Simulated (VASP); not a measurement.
Set up this calculation in VASP 6.6.1, as the native input.

| Property | Result |
| --- | --- |
| Task | single point |
| Functional | PBE |
| Potentials or basis | VASP PAW PBE potentials, release 64 (Ag) |
| Cutoff | 400 eV |
| k mesh | 12 × 12 × 1 |
| Occupations | fermi-dirac, width 0.05 eV |
| Spin | no spin polarisation |
| Dipole correction | yes |
| Electric field (eV/Å) | -0.3 eV/Å |
| Further INCAR settings | ALGO = Normal; EDIFF = 1e-06; NBANDS = 12; NELMDL = -8; EFIELD = -0.3 |

The structure of Ag lies in POSCAR:

```
Ag
1.0
    2.7971066070      0.0000000000      0.0000000000
   -1.3985533035      2.4223653788      0.0000000000
    0.0000000000      0.0000000000     16.0000000000
Ag
1
Direct
    0.0000000000      0.0000000000      0.5000000000
```

These files were run (other wordings do the same):

INCAR

```
PREC     = Accurate       # precision mode
ENCUT    = 400            # plane-wave cutoff, eV
EDIFF    = 1E-6           # SCF threshold, eV
ISMEAR   = -1             # smearing method
SIGMA    = 0.05           # smearing width, eV
LREAL    = F              # projectors in reciprocal space
LASPH    = T              # aspherical terms in the spheres
NELM     = 120            # most SCF steps
ALGO     = Normal         # electronic algorithm
ISIF     = 2              # what is computed and relaxed
LWAVE    = F              # write WAVECAR
LCHARG   = T              # write CHGCAR
LDIPOL   = T            
IDIPOL   = 3            
DIPOL    = 0.5 0.5 0.500
GGA      = PE             # functional
LELF     = T              # ELF
LVHAR    = T            
LVACPOTAV= T            
NBANDS   = 12             # bands
EFIELD   = -0.3         
GGA_COMPAT= F            
NELMDL   = -8
```

KPOINTS

```
Automatic mesh
0
Gamma
  12 12 1
```

Potentials or basis: VASP PAW PBE potentials, release 64 (Ag).

Run with:

```sh
$ cat potpaw_PBE.64/Ag/POTCAR > POTCAR
$ mpirun -np 1 vasp_std > vasp.out
```

It gave:

```
Band gap on the k mesh : zero (an odd number of electrons rules out a gap without spin polarisation)
```

Run time: 36 s on 1 thread of AMD EPYC (Zen 3) (shared host), peak memory 0.15 GiB.
